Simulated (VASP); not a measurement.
# MoS2 (P6_3/mmc) in VASP: a series of runs

The runs below take MoS2 through relaxation of cell and atoms, single point, with PBE.

All numbers are computed with VASP 6.6.1; they aren't measurements. Logs are shortened: lines on timing, memory, paths and dates and some standing lists are left out, and cuts for length are marked.

## Step 1: The cell of the first run

Symmetry: P6_3/mmc, No. 194, hexagonal system. The conventional cell has a = 3.185 Å, b = 3.185 Å, c = 14.808 Å, α = 90.00°, β = 90.00°, γ = 120.00°. Within 3.2 Å of Mo (site symmetry -6m2) lie 6 S at 2.41 Å and 6 Mo at 3.19 Å. Within 3.2 Å of S (site symmetry 3m) lie 3 Mo at 2.41 Å and 7 S at 3.13 to 3.19 Å.

## Step 2: Relaxation of cell and atoms, PBE, non-collinear spin, zero start, spin-orbit coupling

INCAR reads:

```
SYSTEM = MoS2
  PREC = Accurate
  ENCUT = 600
  EDIFF = 1E-6
  ISMEAR = 0
  SIGMA = 0.02
  LREAL = .False.
  LASPH = .True.
  NELM = 150
  ALGO = Normal
  ISIF = 3
  LWAVE = .False.
  LCHARG = .False.
  MAGMOM = 0 0 0 0 0 0 0 0 0 0 0 0 0 0 0 0 0 0
  LORBIT = 11
  LSORBIT = .True.
  GGA_COMPAT = .False.
  LORBMOM = .True.
  LMAXMIX = 4
  GGA = PE
  IBRION = 2
  NSW = 100
  EDIFFG = -0.005
  KPAR = 4
```

KPOINTS reads:

```
Automatic mesh
0
Gamma
  12 12 2
  0 0 0
```

POSCAR reads:

```
MoS2
1.0
    3.1850687705      0.0000000029      0.0000000000
   -1.5925343877      2.7583504666      0.0000000000
    0.0000000000      0.0000000000     14.8079969996
Mo S
2 4
Direct
    0.6666666667      0.3333333333      0.2500000000
    0.3333333333      0.6666666667      0.7500000000
    0.6666666667      0.3333333333      0.6444803676
    0.3333333333      0.6666666667      0.3555196324
    0.6666666667      0.3333333333      0.8555196324
    0.3333333333      0.6666666667      0.1444803676
```

Potentials or basis: VASP PAW PBE potentials, release 64 (Mo_sv, S).

Launch:

```
cat potpaw_PBE.64/Mo_sv/POTCAR potpaw_PBE.64/S/POTCAR > POTCAR
mpirun -np 4 vasp_ncl > vasp.out
```

OUTCAR:

```text
SYSTEM = MoS2
   PREC = Accurate
   ENCUT = 600
   EDIFF = 1E-6
   ISMEAR = 0
   LREAL = .False.
   LASPH = .True.
   NELM = 150
   ISIF = 3
   LORBIT = 11
   LSORBIT = .True.
   GGA = PE
   IBRION = 2
   NSW = 100
   EDIFFG = -0.005

 ion  position               nearest neighbor table
   1  0.667  0.333  0.250-   4 2.41   6 2.41   4 2.41   6 2.41   4 2.41   6 2.41
   2  0.333  0.667  0.750-   3 2.41   5 2.41   3 2.41   5 2.41   3 2.41   5 2.41
   3  0.667  0.333  0.644-   2 2.41   2 2.41   2 2.41
   4  0.333  0.667  0.356-   1 2.41   1 2.41   1 2.41
   5  0.667  0.333  0.856-   2 2.41   2 2.41   2 2.41
   6  0.333  0.667  0.144-   1 2.41   1 2.41   1 2.41

  LATTYP: Found a hexagonal cell.
 ALAT       =     3.1850687705
 C/A-ratio  =     4.6491922362

  Lattice vectors:

 A1 = (   3.1850687705,   0.0000000029,   0.0000000000)
 A2 = (  -1.5925343877,   2.7583504666,   0.0000000000)
 A3 = (   0.0000000000,   0.0000000000,  14.8079969996)

Analysis of symmetry for initial positions (statically):
=====================================================================
 Subroutine PRICEL returns:
 Original cell was already a primitive cell.

 Routine SETGRP: Setting up the symmetry group for a
 hexagonal supercell.

 Subroutine GETGRP returns: Found 24 space group operations
 (whereof 12 operations were pure point group operations)
 out of a pool of 24 trial point group operations.

The static configuration has the point symmetry D_3d.
 The point group associated with its full space group is D_6h.

Analysis of symmetry for dynamics (positions and initial velocities):
=====================================================================
 Subroutine PRICEL returns:
 Original cell was already a primitive cell.

 Routine SETGRP: Setting up the symmetry group for a
 hexagonal supercell.

 Subroutine GETGRP returns: Found 24 space group operations
 (whereof 12 operations were pure point group operations)
 out of a pool of 24 trial point group operations.

The dynamic configuration has the point symmetry D_3d.
 The point group associated with its full space group is D_6h.

Analysis of structural, dynamic, and magnetic symmetry:
=====================================================================
 Subroutine PRICEL returns:
 Original cell was already a primitive cell.

 Routine SETGRP: Setting up the symmetry group for a
 hexagonal supercell.

 Subroutine GETGRP returns: Found 24 space group operations
 (whereof 12 operations were pure point group operations)
 out of a pool of 24 trial point group operations.

The overall configuration has the point symmetry D_3d.
 The point group associated with its full space group is D_6h.

 Subroutine INISYM returns: Found 24 space group operations
 (whereof 12 operations are pure point group operations),
 and found     1 'primitive' translations

----------------------------------------------------------------------------------------

                                     Primitive cell

  volume of cell :     130.0962

  direct lattice vectors                    reciprocal lattice vectors
     3.185068771  0.000000003  0.000000000     0.313964963  0.181267756  0.000000000
    -1.592534388  2.758350467  0.000000000    -0.000000000  0.362535512  0.000000000
     0.000000000  0.000000000 14.807997000     0.000000000  0.000000000  0.067531078

  length of vectors
     3.185068771  3.185068770 14.807997000     0.362535512  0.362535512  0.067531078

  position of ions in fractional coordinates (direct lattice)
     0.666666667  0.333333333  0.250000000
     0.333333333  0.666666667  0.750000000
     0.666666667  0.333333333  0.644480368
     0.333333333  0.666666667  0.355519632
     0.666666667  0.333333333  0.855519632
     0.333333333  0.666666667  0.144480368

  ion indices of the primitive-cell ions
   primitive index   ion index
                 1           1
                 2           2
                 3           3
                 4           4
                 5           5
[... 134 lines left out ...]
  Total       -0.0578177     -0.0578177     -0.0943740     -0.0000000      0.0000000      0.0000000
  in kB       -0.7120439     -0.7120439     -1.1622471     -0.0000000      0.0000000      0.0000000
  external PRESSURE =      -0.8621117 kB  Pullay stress =       0.0000000 kB
[... 115 lines left out ...]
--------------------------------------- Ionic step        4  -------------------------------------------

 number of electron      51.9999996 magnetization      -0.0000000     -0.0000000      0.0000000

 Free energy of the ion-electron system (eV)
  ---------------------------------------------------
  ext. energy  EPLUGINS =         0.00000000
  ---------------------------------------------------
  free energy    TOTEN  =       -43.91376979 eV

  energy without entropy =      -43.91376979  energy(sigma->0) =      -43.91376979

 E-fermi :   5.0828     XC(G=0):  -9.4427

 val. band max:        4.7976129198   @ k =   0.0000   0.0000   0.0000
 cond. band min:       6.2473066108   @ k =   0.3333   0.3333   0.0000
 fundamental gap:      1.4496936910
 Fermi energy:         5.0828167276

 k-point     1 :       0.0000    0.0000    0.0000
  band No.  band energies     occupation
      1     -56.2795      1.00000
      2     -56.2795      1.00000
      3     -56.2795      1.00000
      4     -56.2795      1.00000
      5     -31.9246      1.00000
      6     -31.9246      1.00000
[... 1549 lines left out ...]
     61       8.0088      0.00000
     62       8.0088      0.00000

 [... further k-points ...]

------------------------ aborting loop because EDIFF is reached ----------------------------------------

  FORCE on cell =-STRESS in cart. coord.  units (eV):
  Direction    XX          YY          ZZ          XY          YZ          ZX
  --------------------------------------------------------------------------------------
  -------------------------------------------------------------------------------------
  Total        0.0027056      0.0027056     -0.0100229      0.0000000      0.0000000     -0.0000000
  in kB        0.0333400      0.0333400     -0.1235074      0.0000000      0.0000000     -0.0000000
  external PRESSURE =      -0.0189425 kB  Pullay stress =       0.0000000 kB
[... 21 lines left out ...]
  FREE ENERGIE OF THE ION-ELECTRON SYSTEM (eV)
  ---------------------------------------------------
  free  energy   TOTEN  =       -43.9137697853 eV

  energy  without entropy=      -43.9137697853  energy(sigma->0) =      -43.91376979

 reached required accuracy - stopping structural energy minimisation

 orbital moment (x)

 # of ion     p       d       tot
 ----------------------------------------
  1         0.000  -0.000  -0.000
  2         0.000   0.000   0.000
  3         0.000   0.000   0.000
  4        -0.000   0.000  -0.000
  5         0.000   0.000   0.000
  6        -0.000   0.000  -0.000
 ----------------------------------------
            0.000   0.000   0.000

 orbital moment (y)

 # of ion     p       d       tot
 ----------------------------------------
  1        -0.000   0.000   0.000
  2         0.000  -0.000  -0.000
  3        -0.000   0.000  -0.000
  4         0.000   0.000   0.000
  5         0.000   0.000   0.000
  6         0.000   0.000   0.000
 ----------------------------------------
            0.000   0.000   0.000

 orbital moment (z)

 # of ion     p       d       tot
 ----------------------------------------
  1         0.000  -0.000  -0.000
  2         0.000  -0.000  -0.000
  3         0.000   0.000   0.000
  4         0.000   0.000   0.000
  5         0.000   0.000   0.000
  6         0.000   0.000   0.000
 ----------------------------------------
            0.000  -0.000  -0.000

 Spin-Orbit-Coupling matrix elements

 Ion:    1  E_soc:     -0.1919857
 l=   1
     0.0000000    -0.0294092    -0.0294427
    -0.0294092     0.0000000    -0.0294092
    -0.0294427    -0.0294092     0.0000000
 l=   2
     0.0000000    -0.0004854     0.0000000    -0.0004854    -0.0021890
    -0.0004854     0.0000000    -0.0015958    -0.0004096    -0.0004854
     0.0000000    -0.0015958     0.0000000    -0.0015958     0.0000000
    -0.0004854    -0.0004096    -0.0015958     0.0000000    -0.0004854
    -0.0021890    -0.0004854     0.0000000    -0.0004854     0.0000000
 l=   3
     0.0000000     0.0000000     0.0000000     0.0000000     0.0000000     0.0000000     0.0000000
     0.0000000     0.0000000     0.0000000     0.0000000     0.0000000     0.0000000     0.0000000
     0.0000000     0.0000000     0.0000000     0.0000000     0.0000000     0.0000000     0.0000000
     0.0000000     0.0000000     0.0000000     0.0000000     0.0000000     0.0000000     0.0000000
[... 89 lines left out ...]
 l=   2
     0.0000000     0.0000000     0.0000000     0.0000000     0.0000000
     0.0000000     0.0000000     0.0000000     0.0000000     0.0000000
     0.0000000     0.0000000     0.0000000     0.0000000     0.0000000
     0.0000000     0.0000000     0.0000000     0.0000000     0.0000000
     0.0000000     0.0000000     0.0000000     0.0000000     0.0000000
 l=   3
     0.0000000     0.0000000     0.0000000     0.0000000     0.0000000     0.0000000     0.0000000
     0.0000000     0.0000000     0.0000000     0.0000000     0.0000000     0.0000000     0.0000000
     0.0000000     0.0000000     0.0000000     0.0000000     0.0000000     0.0000000     0.0000000
     0.0000000     0.0000000     0.0000000     0.0000000     0.0000000     0.0000000     0.0000000
     0.0000000     0.0000000     0.0000000     0.0000000     0.0000000     0.0000000     0.0000000
     0.0000000     0.0000000     0.0000000     0.0000000     0.0000000     0.0000000     0.0000000
     0.0000000     0.0000000     0.0000000     0.0000000     0.0000000     0.0000000     0.0000000

 total charge

# of ion       s       p       d       tot
------------------------------------------
    1        2.288   6.218   3.930  12.437
    2        2.288   6.218   3.930  12.437
    3        1.363   2.337   0.000   3.700
    4        1.363   2.337   0.000   3.700
    5        1.363   2.337   0.000   3.700
    6        1.363   2.337   0.000   3.700
--------------------------------------------------
tot         10.028  21.785   7.861  39.673

 magnetization (x)

# of ion       s       p       d       tot
------------------------------------------
    1       -0.000  -0.000   0.000   0.000
    2       -0.000  -0.000   0.000   0.000
    3       -0.000  -0.000   0.000  -0.000
    4        0.000   0.000   0.000   0.000
    5        0.000  -0.000   0.000  -0.000
    6        0.000   0.000   0.000   0.000
--------------------------------------------------
tot         -0.000  -0.000   0.000   0.000

 magnetization (y)

# of ion       s       p       d       tot
------------------------------------------
    1       -0.000   0.000   0.000   0.000
    2       -0.000   0.000   0.000   0.000
    3        0.000   0.000   0.000   0.000
    4        0.000  -0.000   0.000  -0.000
    5        0.000   0.000   0.000   0.000
    6       -0.000   0.000   0.000  -0.000
--------------------------------------------------
tot         -0.000   0.000   0.000  -0.000

 magnetization (z)

# of ion       s       p       d       tot
------------------------------------------
    1        0.000   0.000   0.000   0.000
    2        0.000   0.000   0.000   0.000
    3        0.000   0.000   0.000   0.000
    4        0.000   0.000   0.000   0.000
    5        0.000   0.000   0.000   0.000
    6        0.000   0.000   0.000   0.000
--------------------------------------------------
tot          0.000   0.000   0.000   0.000
```

Wall time 7.8 min (4 MPI ranks of Intel Xeon 6975P-C (Granite Rapids), shared host); peak memory 1.1 GiB.

What came out:

| Quantity | Value |
| --- | --- |
| Free energy | -43.9138 eV |
| Relaxed volume | 21.67 Å³/atom |
| Relaxed cell | a = 3.185 Å, b = 3.185 Å, c = 14.804 Å, α = 90.00°, β = 90.00°, γ = 120.00° |
| Space group after relaxing (to 0.1 Å) | P6_3/mmc (No. 194) |
| Energy gained by relaxing | 0.0 meV/atom |
| Ionic steps | 4 |
| Pressure after relaxing | 0.0 GPa |
| Largest force after relaxing | 0.005 eV/Å |
| Net moment | 0.00 μB per cell |
| Valence electrons inside the program's atomic spheres | Mo 12.44; S 3.70 |

Forces in eV/Å, atoms in the order of the input:
```
Mo   0.000  0.000  0.000
Mo   0.000  0.000  0.000
S    0.000  0.000 -0.005
S    0.000  0.000  0.005
S    0.000  0.000  0.005
S    0.000  0.000 -0.005
```

Final structure:
```
CELL_PARAMETERS angstrom
3.18456 0.00000 0.00000
-1.59228 2.75791 0.00000
0.00000 0.00000 14.80410
ATOMIC_POSITIONS crystal
Mo 0.66667 0.33333 0.25000
Mo 0.33333 0.66667 0.75000
S 0.66667 0.33333 0.64449
S 0.33333 0.66667 0.35551
S 0.66667 0.33333 0.85551
S 0.33333 0.66667 0.14449
```

Moments on the atoms (μB; x, y, z):
```
Mo  0.00 0.00 0.00
Mo  0.00 0.00 0.00
S   0.00 0.00 0.00
S   0.00 0.00 0.00
S   0.00 0.00 0.00
S   0.00 0.00 0.00
```

Caveat: this functional lacks dispersion, which binds layers or chains, so the pressure and a relaxed spacing across them are unreliable.

(Part 1 of 2 ends here.)
